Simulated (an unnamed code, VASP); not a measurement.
# BeNb2CuAg12 in VASP and in the unnamed code

```
CELL_PARAMETERS angstrom
8.03805 -0.02156 0.11012
-0.12498 5.82584 -0.13614
0.08725 -0.13636 5.87565
ATOMIC_POSITIONS crystal
Ag 0.49740 0.41702 0.82982
Ag 0.26439 0.16317 0.57467
Ag 0.50224 0.89904 0.31520
Ag 0.03503 0.42106 0.32972
Ag 0.76928 0.16493 0.06773
Ag 0.00170 0.91386 0.78490
Ag 0.76257 0.16576 0.55555
Ag 0.03290 0.43553 0.83477
Ag 0.76160 0.66221 0.06401
Ag 0.76012 0.65670 0.55238
Ag 0.49967 0.40854 0.31576
Ag 0.51398 0.90431 0.81740
Nb 0.05078 0.90109 0.28068
Nb 0.24487 0.11398 0.06693
Be 0.28203 0.63953 0.08452
Cu 0.26672 0.67390 0.57803
```

Alike in both runs: task single point; functional PBE; k mesh 4 × 6 × 6; occupations gaussian, width 0.1 eV; no spin polarisation.

|  | VASP | unnamed code |
| --- | --- | --- |
| version | VASP 6.6.1 | unnamed code |
| potentials or method | VASP PAW PBE potentials, release 64 (Ag, Nb_sv, Be, Cu) | scalar-relativistic, plane waves, PAW |
| plane-wave cutoff (eV) | 520 | 420 |
| valence electrons in the cell | 171 | 275 |

|  | VASP | unnamed code | unnamed code less VASP |
| --- | --- | --- | --- |
| gap on the k mesh at the Fermi level (eV) | none | none | - |
| rms of the force components (eV/Å) | 0.046 | 0.046 | +0.0002 |

Atom by atom the forces differ by 0.002 eV/Å (rms over components). A gap of «none» marks a metal or a gap that the smearing closes. VASP's potentials hold 171 valence electrons a cell and the unnamed code's 275, so a difference there can come from the potentials and not from the codes.

Cost of the runs:

|  | VASP | unnamed code |
| --- | --- | --- |
| wall time | not given | 5.1 min |
| run on | 1 MPI rank | 2 threads |
| processor | AMD EPYC 7R13 (Zen 3) | Arm Neoverse V2 |
| GPUs | 1 NVIDIA H100 GPU | none |
| launch command | `mpirun -np 1 vasp_std > vasp.out` | `dft run input.yaml --threads 2 --pin off --max-ram 5120MiB --backend cpu --events-out ev --progress --plain --runs-dir out` |

Each time is that of a single run on a host shared with other jobs, which can slow it. A time includes anything else that the run computed. The unnamed code was a development build.
